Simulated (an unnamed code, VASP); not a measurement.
**One calculation of Cs3LaF2, two programs**

```
CELL_PARAMETERS angstrom
8.41697 0.00000 0.00000
-4.20848 7.28931 0.00000
0.00000 0.00000 3.72720
ATOMIC_POSITIONS crystal
Cs 0.50000 0.00000 0.00000
Cs 0.00000 0.50000 0.00000
Cs 0.50000 0.50000 0.00000
La 0.00000 0.00000 0.50000
F 0.33333 0.66667 0.50000
F 0.66667 0.33333 0.50000
```

Alike in both runs: functional PBE; k mesh 3 × 3 × 6; occupations gaussian, width 0.1 eV; no spin polarisation.

The unnamed code relaxed the structure, and its values are those at the end. VASP's run is a single point on that final structure, the one shown.

```csv
,VASP,unnamed code
version,VASP 6.6.1,unnamed code
potentials or method,"VASP PAW PBE potentials, release 64 (Cs_sv, La, F)","scalar-relativistic, plane waves, PAW"
plane-wave cutoff (eV),520,420
valence electrons in the cell,52,52
```

```csv
,VASP,unnamed code,unnamed code less VASP
gap on the k mesh at the Fermi level (eV),none,none,-
pressure (GPa),0.2,0.2,-0.01
```

A gap of «none» marks a metal or a gap that the smearing closes.

Neither program's run includes spin-orbit coupling.

Run times:

- unnamed code: 21 s of wall time on 1 thread of an Intel Xeon Platinum 8223CL (Skylake/Cascade Lake), started by `dft run input.yaml --threads 1 --pin off --max-ram 2560MiB --backend cpu --events-out ev --progress --plain --runs-dir out`.

Each run was timed once on a host shared with other jobs, which can slow it. The unnamed code's time covers its whole relaxation, of 3 steps. The unnamed code was a development build.
